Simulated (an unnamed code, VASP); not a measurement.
**CdGeAs2: VASP beside the unnamed code**

POSCAR

```
CdGeAs2
1.0
    2.0931546039      1.2084833740      6.8506798511
   -2.0931546039      1.2084833740      6.8506798511
    0.0000000000     -2.4169667480      6.8506798511
Cd Ge As
1 1 2
Direct
    1.0044413999      0.0044413999      0.0044413999
    0.4938003046      0.4938003046      0.4938003046
    0.3784075677      0.3784075677      0.3784075677
    0.8733507278      0.8733507278      0.8733507278
```

Contents of INCAR.step1:

```
SYSTEM = CdGeAs2
PREC     = Accurate       ! precision mode
ENCUT    = 550            ! plane-wave cutoff, eV
ISMEAR   = -5             ! smearing method
SIGMA    = 0.1            ! smearing width, eV
LREAL    = .False.        ! projectors in reciprocal space
LASPH    = .True.         ! aspherical terms in the spheres
NELM     = 120            ! most SCF steps
NBANDS   = 26             ! bands
GGA      = PE             ! functional
ALGO     = Normal         ! electronic algorithm
EDIFF    = 1E-5           ! SCF threshold, eV
LWAVE    = .True.         ! write WAVECAR
LCHARG   = .False.        ! write CHGCAR
GGA_COMPAT= .False.
```

INCAR.step2

```
SYSTEM = CdGeAs2
PREC     = Accurate       ! precision mode
ENCUT    = 550            ! plane-wave cutoff, eV
EDIFF    = 1E-6           ! SCF threshold, eV
ISMEAR   = -5             ! smearing method
SIGMA    = 0.1            ! smearing width, eV
LREAL    = .False.        ! projectors in reciprocal space
LASPH    = .True.         ! aspherical terms in the spheres
NELM     = 120            ! most SCF steps
ALGO     = Normal         ! electronic algorithm
ISIF     = 2              ! what is computed and relaxed
LWAVE    = .False.        ! write WAVECAR
LCHARG   = .True.         ! write CHGCAR
METAGGA  = R2SCAN         ! meta-GGA
LMIXTAU  = .True.       
LELF     = .True.         ! ELF
LVHAR    = .True.       
NBANDS   = 26             ! bands
ISTART   = 1            
GGA_COMPAT= .False.
```

KPOINTS

```
Automatic mesh
0
Gamma
  6 6 6
  0 0 0
```

Input for the unnamed code:

```yaml
crystal:
  lattice:
    - [2.0931546039, 1.208483374, 6.8506798511]
    - [-2.0931546039, 1.208483374, 6.8506798511]
    - [0.0, -2.416966748, 6.8506798511]
  atoms:
    - { symbol: Cd, position: [1.0044413999, 0.0044413999, 0.0044413999] }
    - { symbol: Ge, position: [0.4938003046, 0.4938003046, 0.4938003046] }
    - { symbol: As, position: [0.3784075677, 0.3784075677, 0.3784075677] }
    - { symbol: As, position: [0.8733507278, 0.8733507278, 0.8733507278] }
kpoints:
  mp_grid: { grid: [6, 6, 6] }
hamiltonian:
  xc: r2scan
scf:
  occupations: { method: tetrahedron }
  n_extra_bands: 5
output:
  forces: true
  stress: true
  eigenvalues: true
```

Alike in both runs: task single point; functional r2SCAN; k mesh 6 × 6 × 6; occupations tetrahedron; no spin polarisation.

|  | VASP | unnamed code |
| --- | --- | --- |
| version | VASP 6.6.1 | unnamed code |
| potentials or method | VASP PAW PBE potentials, release 64 (Cd, Ge_d, As) | plane waves |
| plane-wave cutoff (eV) | 550 | 500 |
| valence electrons in the cell | 36 | 64 |

The unnamed code gave:

```
pressure (GPa)                                                : -0.1
traceless stress, the component that is largest in VASP (GPa) : -0.31
rms of the force components (eV/Å)                            : 0.044
```

Task: Which values does VASP return?

Result: Pressure (GPa): 0.0; traceless stress, the component that is largest in VASP (GPa): -0.32; rms of the force components (eV/Å): 0.038.

VASP's potentials were made for PBE, not for r2SCAN. Atom by atom the forces differ by 0.007 eV/Å (rms over components). VASP's potentials hold 36 valence electrons a cell and the unnamed code's 64, so a difference there can come from the potentials and not from the codes. The unnamed code's warnings: band table not solved further, tetrahedron derivatives may miss energy slope.

Run times:

|  | VASP | unnamed code |
| --- | --- | --- |
| wall time | not given | 16 s |
| run on | 1 core | 4 threads |
| processor | Intel Xeon 8259CL | Arm Neoverse N1 |
| launch command | `mpirun -np 1 vasp_std > vasp.out` | `dft run input.yaml --threads 4 --pin off --max-ram 3686MiB --backend cpu --events-out ev --progress --plain --runs-dir out` |

Each time is that of a single run on a host shared with other jobs, which can slow it. A time includes anything else that the run computed. The unnamed code was a development build.
